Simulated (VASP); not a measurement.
# CdF2 (Immm) in VASP: further runs

The runs below take CdF2 through single point, with PBE.

All numbers are computed with VASP 6.6.1; they aren't measurements. Logs are shortened: lines on timing, memory, paths and dates and some standing lists are left out, and cuts for length are marked.

### Step 1. The cell of the first run

It takes space group Immm (No. 71, orthorhombic). Conventional cell: a = 3.837 Å, b = 4.031 Å, c = 5.427 Å, α = 90.00°, β = 90.00°, γ = 90.00°. Within 3.1 Å of Cd (site symmetry mmm) lie 8 F at 2.35 to 2.43 Å. Within 3.1 Å of F (site symmetry mm2) lie 4 Cd at 2.35 to 2.43 Å and 6 F at 2.70 to 2.78 Å.

### Step 2. Single point, PBE (uniaxial strain along a: +4.0 %)

INCAR reads:

```
  ALGO = Normal
  EDIFF = 1E-6
  ENCUT = 520
  GGA = PE
  ISIF = 2
  ISMEAR = 0
  LASPH = T
  LCHARG = F
  LREAL = F
  LWAVE = F
  NBANDS = 35
  NELM = 100
  PREC = Accurate
  SIGMA = 0.02
```

KPOINTS reads:

```
k-points
0
Gamma
  6 6 4
```

POSCAR reads:

```
CdF2
1.0
    2.8503675498      2.8503675498      0.0000000000
   -2.7133306484      2.7133306484      0.0000000000
    0.0000000000      0.0000000000      5.4266612968
Cd F
2 4
Direct
    0.0000000000      0.0000000000      0.0000000000
    0.5000000000      0.5000000000      0.5000000000
    0.0000000000      0.5000000000      0.7488835858
    0.5000000000      0.0000000000      0.7511164142
    0.5000000000      0.0000000000      0.2488835858
    0.0000000000      0.5000000000      0.2511164142
```

Potentials or basis: VASP PAW PBE potentials, release 64 (Cd, F).

The run is started by

```
$ cat potpaw_PBE.64/Cd/POTCAR potpaw_PBE.64/F/POTCAR > POTCAR
$ mpirun -np 1 vasp_std > vasp.out
```

OUTCAR:

```text
EDIFF = 1E-6
   ENCUT = 520
   GGA = PE
   ISIF = 2
   ISMEAR = 0
   LASPH = T
   LREAL = F
   NELM = 100
   PREC = Accurate

 ion  position               nearest neighbor table
   1  0.000  0.000  0.000-   3 2.35   6 2.35   3 2.35   6 2.35   5 2.43   4 2.43   4 2.43   5 2.43

   2  0.500  0.500  0.500-   4 2.35   5 2.35   4 2.35   5 2.35   3 2.43   6 2.43   3 2.43   6 2.43

   3  0.000  0.500  0.749-   1 2.35   1 2.35   2 2.43   2 2.43
   4  0.500  0.000  0.751-   2 2.35   2 2.35   1 2.43   1 2.43
   5  0.500  0.000  0.249-   2 2.35   2 2.35   1 2.43   1 2.43
   6  0.000  0.500  0.251-   1 2.35   1 2.35   2 2.43   2 2.43

  LATTYP: Found a simple orthorhombic cell.
 ALAT       =     3.8372290022
 B/A-ratio  =     1.0505050505
 C/A-ratio  =     1.4142135624

  Lattice vectors:

 A1 = (   2.7133306484,  -2.7133306484,   0.0000000000)
 A2 = (   2.8503675498,   2.8503675498,   0.0000000000)
 A3 = (   0.0000000000,   0.0000000000,   5.4266612968)

Analysis of symmetry for initial positions (statically):
=====================================================================
 Subroutine PRICEL returns following result:

  LATTYP: Found a body centered orthorhombic cell.
 ALAT       =     3.8372290022
 B/A-ratio  =     1.0505050505
 C/A-ratio  =     1.4142135624

  Lattice vectors:

 A1 = (   2.7818490991,   0.0685184507,  -2.7133306484)
 A2 = (  -2.7818490991,  -0.0685184507,  -2.7133306484)
 A3 = (   0.0685184507,   2.7818490991,   2.7133306484)

   2 primitive cells build up your supercell.

 Routine SETGRP: Setting up the symmetry group for a
 simple orthorhombic supercell.

 Subroutine GETGRP returns: Found  8 space group operations
 (whereof  8 operations were pure point group operations)
 out of a pool of  8 trial point group operations.

The static configuration has the point symmetry D_2h.

Analysis of symmetry for dynamics (positions and initial velocities):
=====================================================================
 Subroutine PRICEL returns following result:

  LATTYP: Found a body centered orthorhombic cell.
 ALAT       =     3.8372290022
 B/A-ratio  =     1.0505050505
[... 109 lines left out ...]
 SYSTEM =  unknown system
   PREC   = accura    normal or accurate (medium, high low for compatibility)
   ISTART =      0    job   : 0-new  1-cont  2-samecut
   ICHARG =      2    charge: 1-file 2-atom 10-const
   ISPIN  =      1    spin polarized calculation?
   LNONCOLLINEAR =      F non collinear calculations
   LSORBIT =      F    spin-orbit coupling
   LASPH  =      T    aspherical Exc in radial PAW
   ENCUT  =  520.0 eV  38.22 Ry    6.18 a.u.   7.50  7.13 10.09*2*pi/ulx,y,z
   NELM   =    100;   NELMIN=  2; NELMDL= -5     # of ELM steps
   EDIFF  = 0.1E-05   stopping-criterion for ELM
   LREAL  =      F    real-space projection
   EDIFFG = 0.1E-04   stopping-criterion for IOM
   NSW    =      0    number of steps for IOM
   IBRION =     -1    ionic relax: 0-MD 1-quasi-New 2-CG
   NFREE  =      0    steps in history (QN), initial steepest desc. (CG)
   ISIF   =      2    stress and relaxation
   ISYM   =      2    0-nonsym 1-usesym 2-fastsym
   POTIM  = 0.5000    time-step for ionic-motion
   TEBEG  =    0.0;   TEEND  =   0.0 temperature during run
   PSTRESS=    0.0 pullay stress
   NELECT =      52.0000    total number of electrons
   NUPDOWN=      -1.0000    fix difference up-down
   EMIN   =  10.00;   EMAX   =-10.00  energy-range for DOS
   EFERMI =   0.00;   METHOD = LEGACY
   ISMEAR =     0;   SIGMA  =   0.02  broadening in eV -4-tet -1-fermi 0-gaus
   EFERMI_NEDOS =   21; number of points for ismear=-14 and -15
   IALGO  =     38    algorithm
   IMIX   =      4    mixing-type and parameters
     AMIX     =   0.40;   BMIX     =  1.00
     AMIX_MAG =   1.60;   BMIX_MAG =  1.00
  volume/ion in A,a.u.               =      13.99        94.41
  Fermi-wavevector in a.u.,A,eV,Ry     =   1.395577  2.637258 26.499190  1.947636
  Thomas-Fermi vector in A             =   2.519015
   LORBIT       =      0    0 simple, 1 ext, 2 COOP (PROOUT), +10 PAW based schemes
   GGA     = PE    functional components
   LHFCALC =     F    Hartree Fock is set to
   AEXX    =    0.0000 exact exchange contribution
   IVDW    =     0    specifies the selected vdW correction
   LEPSILON=     F    determine dielectric tensor
   LRPA    =     F    only Hartree local field effects (RPA)
 non-spin polarized calculation
 Gauss-broadening in eV      SIGMA  =   0.02
  energy-cutoff  :      520.00
  volume of cell :       83.94
 maximum number of plane-waves:      2282
 NGX is ok and might be reduce to    30

 number of electron      51.9999970 magnetization

 Free energy of the ion-electron system (eV)
  ---------------------------------------------------
  ext. energy  EPLUGINS =         0.00000000
  ---------------------------------------------------
  free energy    TOTEN  =       -21.78873261 eV

  energy without entropy =      -21.78873261  energy(sigma->0) =      -21.78873261

 E-fermi :  -1.6175     XC(G=0): -10.0327

 val. band max:       -1.7932006040   @ k =   0.3333   0.3333   0.0000
 cond. band min:       1.0084712017   @ k =   0.0000   0.0000   0.0000
 fundamental gap:      2.8016718057
 Fermi energy:        -1.6174997722

 k-point     1 :       0.0000    0.0000    0.0000
  band No.  band energies     occupation
      1     -22.2575      2.00000
      2     -21.8346      2.00000
      3     -21.6771      2.00000
      4     -21.3350      2.00000
      5      -7.2906      2.00000
      6      -7.2530      2.00000
[... 901 lines left out ...]
     34      11.9280      0.00000
     35      13.4093      0.00000

 [... further k-points ...]
[... 5 lines left out ...]
  --------------------------------------------------------------------------------------
  -------------------------------------------------------------------------------------
  Total       -1.0107116     -1.0107116      0.3100235     -0.4244695      0.0000000      0.0000000
  in kB      -19.2917457    -19.2917457      5.9175094     -8.1019732      0.0000000      0.0000000
  external PRESSURE =     -10.8886607 kB  Pullay stress =       0.0000000 kB

 VOLUME and BASIS-vectors are now :
 -----------------------------------------------------------------------------
  energy-cutoff  :      520.00
  volume of cell :       83.94
      direct lattice vectors                 reciprocal lattice vectors
     2.850367550  2.850367550  0.000000000     0.175415974  0.175415974  0.000000000
    -2.713330648  2.713330648  0.000000000    -0.184275367  0.184275367  0.000000000
     0.000000000  0.000000000  5.426661297     0.000000000  0.000000000  0.184275367

 POSITION                                       TOTAL-FORCE (eV/Angst)
 -----------------------------------------------------------------------------------
      0.00000      0.00000      0.00000        -0.000000     -0.000000      0.000000
      0.06852      2.78185      2.71333        -0.000000     -0.000000     -0.000000
     -1.35667      1.35667      4.06394         0.000000      0.000000     -0.019914
      1.42518      1.42518      4.07605         0.000000     -0.000000      0.019914
      1.42518      1.42518      1.35061        -0.000000      0.000000     -0.019914
     -1.35667      1.35667      1.36272         0.000000      0.000000      0.019914
 -----------------------------------------------------------------------------------
    total drift:                                0.000000      0.000000     -0.000000

  FREE ENERGIE OF THE ION-ELECTRON SYSTEM (eV)
  ---------------------------------------------------
  free  energy   TOTEN  =       -21.7887326090 eV

  energy  without entropy=      -21.7887326090  energy(sigma->0) =      -21.78873261
```

OSZICAR:

```text
N       E                     dE             d eps       ncg     rms          rms(c)
DAV:   1     0.459061099331E+03    0.45906E+03   -0.29707E+04  3400   0.150E+03
DAV:   2     0.266334233342E+01   -0.45640E+03   -0.43755E+03  3597   0.402E+02
DAV:   3    -0.252144884758E+02   -0.27878E+02   -0.27716E+02  3658   0.108E+02
DAV:   4    -0.254216913567E+02   -0.20720E+00   -0.20704E+00  3645   0.970E+00
DAV:   5    -0.254224603577E+02   -0.76900E-03   -0.76899E-03  3622   0.561E-01    0.134E+01
DAV:   6    -0.217415156371E+02    0.36809E+01   -0.95169E+00  4788   0.453E+01    0.936E+00
DAV:   7    -0.218318616989E+02   -0.90346E-01   -0.19226E+00  3387   0.103E+01    0.557E+00
DAV:   8    -0.218099580877E+02    0.21904E-01   -0.32442E-01  3559   0.418E+00    0.122E+00
DAV:   9    -0.217873474287E+02    0.22611E-01   -0.66516E-02  4001   0.254E+00    0.159E-01
DAV:  10    -0.217884159160E+02   -0.10685E-02   -0.84379E-03  3390   0.853E-01    0.216E-01
DAV:  11    -0.217885536308E+02   -0.13771E-03   -0.40417E-04  3462   0.174E-01    0.774E-02
DAV:  12    -0.217887262825E+02   -0.17265E-03   -0.17188E-04  3384   0.909E-02    0.215E-02
DAV:  13    -0.217887321660E+02   -0.58835E-05   -0.11700E-05  3668   0.309E-02    0.161E-02
DAV:  14    -0.217887326090E+02   -0.44302E-06   -0.47967E-06  3355   0.234E-02
   1 F= -.21788733E+02 E0= -.21788733E+02  d E =-.951977E-37
```

stdout:

```text
POSCAR found type information on POSCAR CdF
 POSCAR found :  2 types and       6 ions
 scaLAPACK will be used
 LDA part: xc-table for (Slater+PW92), standard interpolation
 POSCAR, INCAR and KPOINTS ok, starting setup
 FFT: planning ... GRIDC
 FFT: planning ... GRID_SOFT
 FFT: planning ... GRID
 WAVECAR not read
 entering main loop
```

Run time: 2 min. Hardware: 1 thread of Intel Xeon Platinum 8259CL at 2.50GHz (Skylake/Cascade Lake), shared host; peak memory 0.24 GiB.

Results:

| Property | Result |
| --- | --- |
| Free energy | -21.7887 eV |
| Pressure | -1.1 GPa |
| Largest force | 0.020 eV/Å |
| Band gap on the k mesh | 2.80 eV |

Forces in eV/Å, atoms in the order of the input:
```
Cd   0.000  0.000  0.000
Cd   0.000  0.000  0.000
F    0.000  0.000 -0.020
F    0.000  0.000  0.020
F    0.000  0.000 -0.020
F    0.000  0.000  0.020
```

Stress tensor (GPa, compression positive):
```
-1.93 -0.81  0.00
-0.81 -1.93  0.00
 0.00  0.00  0.59
```

Levels at points of the mesh, in eV from the valence-band top:
```
           k point  band 24  band 25  band 26  band 27  band 28  band 29
(0.00, 0.00, 0.00)    -0.31    -0.18    -0.06     2.80     7.37     9.22
(0.50, 0.00, 0.00)    -0.33    -0.30    -0.30     6.09     6.09    10.11
(0.00, 0.50, 0.00)    -0.51    -0.19    -0.19     6.36     6.36    10.19
(0.50, 0.50, 0.00)    -0.14    -0.03    -0.03     7.43     7.43     9.25
(0.00, 0.00, 0.50)    -0.38    -0.30    -0.30     4.92     4.92    10.19
(0.50, 0.00, 0.50)    -0.43    -0.39    -0.39     6.53     6.53     8.77
(0.00, 0.50, 0.50)    -0.53    -0.47    -0.47     6.72     6.72     9.00
(0.50, 0.50, 0.50)    -0.54    -0.05    -0.05     7.48     7.48    11.17
```

Caveat: the cell differs from its parent crystal (uniaxial strain along a: +4.0 %). A k mesh can miss the band edges.

### Step 3. Single point, PBE (uniaxial strain along a: +6.0 %)

INCAR reads:

```
SYSTEM = CdF2
PREC = Accurate
ENCUT = 520
EDIFF = 1E-6
ISMEAR = 0
SIGMA = 0.02
LREAL = .FALSE.
LASPH = .TRUE.
NELM = 60
ALGO = Normal
ISIF = 2
LWAVE = .FALSE.
LCHARG = .FALSE.
GGA = PE
NBANDS = 35
```

KPOINTS reads:

```
Automatic mesh
0
G
  6 6 4
  0 0 0
```

POSCAR reads:

```
CdF2
1.0
    2.9051823104      2.9051823104      0.0000000000
   -2.6996269583      2.6996269583      0.0000000000
    0.0000000000      0.0000000000      5.3992539165
Cd F
2 4
Direct
    0.0000000000      0.0000000000      0.0000000000
    0.5000000000      0.5000000000      0.5000000000
    0.0000000000      0.5000000000      0.7479636354
    0.5000000000      0.0000000000      0.7520363646
    0.5000000000      0.0000000000      0.2479636354
    0.0000000000      0.5000000000      0.2520363646
```

Potentials or basis: VASP PAW PBE potentials, release 64 (Cd, F).

The run is started by

```
$ cat potpaw_PBE.64/Cd/POTCAR potpaw_PBE.64/F/POTCAR > POTCAR
$ mpirun -np 1 vasp_std > vasp.out
```

OUTCAR:

```text
SYSTEM = CdF2
   PREC = Accurate
   ENCUT = 520
   EDIFF = 1E-6
   ISMEAR = 0
   LREAL = .FALSE.
   LASPH = .TRUE.
   NELM = 60
   ISIF = 2
   GGA = PE

 ion  position               nearest neighbor table
   1  0.000  0.000  0.000-   3 2.34   6 2.34   3 2.34   6 2.34   5 2.45   4 2.45   4 2.45   5 2.45

   2  0.500  0.500  0.500-   4 2.34   5 2.34   4 2.34   5 2.34   3 2.45   6 2.45   3 2.45   6 2.45

   3  0.000  0.500  0.748-   1 2.34   1 2.34   2 2.45   2 2.45
   4  0.500  0.000  0.752-   2 2.34   2 2.34   1 2.45   1 2.45
   5  0.500  0.000  0.248-   2 2.34   2 2.34   1 2.45   1 2.45
   6  0.000  0.500  0.252-   1 2.34   1 2.34   2 2.45   2 2.45

  LATTYP: Found a simple orthorhombic cell.
 ALAT       =     3.8178490578
 B/A-ratio  =     1.0761421320
 C/A-ratio  =     1.4142135623

  Lattice vectors:

 A1 = (   2.6996269583,  -2.6996269583,   0.0000000000)
 A2 = (   2.9051823104,   2.9051823104,   0.0000000000)
 A3 = (   0.0000000000,   0.0000000000,   5.3992539165)

Analysis of symmetry for initial positions (statically):
=====================================================================
 Subroutine PRICEL returns following result:

  LATTYP: Found a body centered orthorhombic cell.
 ALAT       =     3.8178490578
 B/A-ratio  =     1.0761421320
 C/A-ratio  =     1.4142135623

  Lattice vectors:

 A1 = (   2.8024046344,   0.1027776760,  -2.6996269582)
 A2 = (  -2.8024046344,  -0.1027776760,  -2.6996269583)
 A3 = (   0.1027776760,   2.8024046344,   2.6996269583)

   2 primitive cells build up your supercell.

 Routine SETGRP: Setting up the symmetry group for a
 simple orthorhombic supercell.

 Subroutine GETGRP returns: Found  8 space group operations
 (whereof  8 operations were pure point group operations)
 out of a pool of  8 trial point group operations.

[... 141 lines left out ...]
   EMIN   =  10.00;   EMAX   =-10.00  energy-range for DOS
   EFERMI =   0.00;   METHOD = LEGACY
   ISMEAR =     0;   SIGMA  =   0.02  broadening in eV -4-tet -1-fermi 0-gaus
   EFERMI_NEDOS =   21; number of points for ismear=-14 and -15
   IALGO  =     38    algorithm
   IMIX   =      4    mixing-type and parameters
     AMIX     =   0.40;   BMIX     =  1.00
     AMIX_MAG =   1.60;   BMIX_MAG =  1.00
  volume/ion in A,a.u.               =      14.12        95.25
  Fermi-wavevector in a.u.,A,eV,Ry     =   1.391433  2.629427 26.342048  1.936086
  Thomas-Fermi vector in A             =   2.515273
   LORBIT       =      0    0 simple, 1 ext, 2 COOP (PROOUT), +10 PAW based schemes
   GGA     = PE    functional components
   LHFCALC =     F    Hartree Fock is set to
   AEXX    =    0.0000 exact exchange contribution
   IVDW    =     0    specifies the selected vdW correction
   LEPSILON=     F    determine dielectric tensor
   LRPA    =     F    only Hartree local field effects (RPA)
 non-spin polarized calculation
 Gauss-broadening in eV      SIGMA  =   0.02
  energy-cutoff  :      520.00
  volume of cell :       84.69
 maximum number of plane-waves:      2305
 NGX is ok and might be reduce to    32

 number of electron      51.9999988 magnetization

 Free energy of the ion-electron system (eV)
  ---------------------------------------------------
  ext. energy  EPLUGINS =         0.00000000
  ---------------------------------------------------
  free energy    TOTEN  =       -21.75897074 eV

  energy without entropy =      -21.75897074  energy(sigma->0) =      -21.75897074

 E-fermi :  -1.6970     XC(G=0):  -9.9854

 val. band max:       -1.8230195087   @ k =   0.3333   0.3333   0.0000
 cond. band min:       0.9233453499   @ k =   0.0000   0.0000   0.0000
 fundamental gap:      2.7463648585
 Fermi energy:        -1.6969639078

 k-point     1 :       0.0000    0.0000    0.0000
  band No.  band energies     occupation
      1     -22.2777      2.00000
      2     -21.8457      2.00000
      3     -21.7290      2.00000
      4     -21.3761      2.00000
      5      -7.3498      2.00000
      6      -7.2982      2.00000
[... 901 lines left out ...]
     34      11.8458      0.00000
     35      13.3190      0.00000

 [... further k-points ...]
[... 5 lines left out ...]
  --------------------------------------------------------------------------------------
  -------------------------------------------------------------------------------------
  Total       -1.5378351     -1.5378351      0.4186106     -0.5801000      0.0000000      0.0000000
  in kB      -29.0923929    -29.0923929      7.9191752    -10.9741924      0.0000000      0.0000000
  external PRESSURE =     -16.7552035 kB  Pullay stress =       0.0000000 kB

 VOLUME and BASIS-vectors are now :
 -----------------------------------------------------------------------------
  energy-cutoff  :      520.00
  volume of cell :       84.69
      direct lattice vectors                 reciprocal lattice vectors
     2.905182310  2.905182310  0.000000000     0.172106239  0.172106239  0.000000000
    -2.699626958  2.699626958  0.000000000    -0.185210775  0.185210775  0.000000000
     0.000000000  0.000000000  5.399253917     0.000000000  0.000000000  0.185210775

 POSITION                                       TOTAL-FORCE (eV/Angst)
 -----------------------------------------------------------------------------------
      0.00000      0.00000      0.00000         0.000000      0.000000      0.000000
      0.10278      2.80240      2.69963         0.000000      0.000000      0.000000
     -1.34981      1.34981      4.03845        -0.000000      0.000000     -0.006956
      1.45259      1.45259      4.06044        -0.000000      0.000000      0.006956
      1.45259      1.45259      1.33882         0.000000     -0.000000     -0.006956
     -1.34981      1.34981      1.36081         0.000000     -0.000000      0.006956
 -----------------------------------------------------------------------------------
    total drift:                               -0.000000      0.000000     -0.000000

  FREE ENERGIE OF THE ION-ELECTRON SYSTEM (eV)
  ---------------------------------------------------
  free  energy   TOTEN  =       -21.7589707381 eV

  energy  without entropy=      -21.7589707381  energy(sigma->0) =      -21.75897074
```

stdout:

```text
POSCAR found type information on POSCAR CdF
 POSCAR found :  2 types and       6 ions
 scaLAPACK will be used
 LDA part: xc-table for (Slater+PW92), standard interpolation
 POSCAR, INCAR and KPOINTS ok, starting setup
 FFT: planning ... GRIDC
 FFT: planning ... GRID_SOFT
 FFT: planning ... GRID
 WAVECAR not read
 entering main loop
```

Wall time 91 s (1 thread of Intel Xeon Platinum 8259CL at 2.50GHz (Skylake/Cascade Lake), shared host); peak memory 0.24 GiB.

Results:

```yaml
Free_energy: -21.7590 eV
Pressure: -1.7 GPa
Largest_force: 0.007 eV/Å
Band_gap_on_the_k_mesh: 2.75 eV
```

Forces in eV/Å, atoms in the order of the input:
```
Cd   0.000  0.000  0.000
Cd   0.000  0.000  0.000
F    0.000  0.000 -0.007
F    0.000  0.000  0.007
F    0.000  0.000 -0.007
F    0.000  0.000  0.007
```

Levels at points of the mesh, in eV from the valence-band top:
| k point | band 22 | band 23 | band 24 | band 25 | band 26 | band 27 | band 28 | band 29 | band 30 | band 31 |
| --- | --- | --- | --- | --- | --- | --- | --- | --- | --- | --- |
| (0.00, 0.00, 0.00) | -0.65 | -0.46 | -0.29 | -0.23 | -0.07 | 2.75 | 7.25 | 9.14 | 11.71 | 11.73 |
| (0.50, 0.00, 0.00) | -1.44 | -0.32 | -0.32 | -0.30 | -0.30 | 5.94 | 5.94 | 10.09 | 10.09 | 11.73 |
| (0.00, 0.50, 0.00) | -1.59 | -0.58 | -0.58 | -0.15 | -0.15 | 6.33 | 6.33 | 10.20 | 10.20 | 12.08 |
| (0.50, 0.50, 0.00) | -0.49 | -0.19 | -0.19 | -0.02 | -0.02 | 7.34 | 7.34 | 9.17 | 9.17 | 11.72 |
| (0.00, 0.00, 0.50) | -0.55 | -0.44 | -0.44 | -0.32 | -0.32 | 4.85 | 4.85 | 10.07 | 10.07 | 12.34 |
| (0.50, 0.00, 0.50) | -1.54 | -0.44 | -0.44 | -0.40 | -0.40 | 6.39 | 6.39 | 8.65 | 8.65 | 13.74 |
| (0.00, 0.50, 0.50) | -1.59 | -0.59 | -0.59 | -0.52 | -0.52 | 6.68 | 6.68 | 8.99 | 8.99 | 13.18 |
| (0.50, 0.50, 0.50) | -1.30 | -0.58 | -0.58 | -0.10 | -0.10 | 7.39 | 7.39 | 11.07 | 11.07 | 11.08 |

Caveat: the cell differs from its parent crystal (uniaxial strain along a: +6.0 %). A k mesh can miss the band edges.
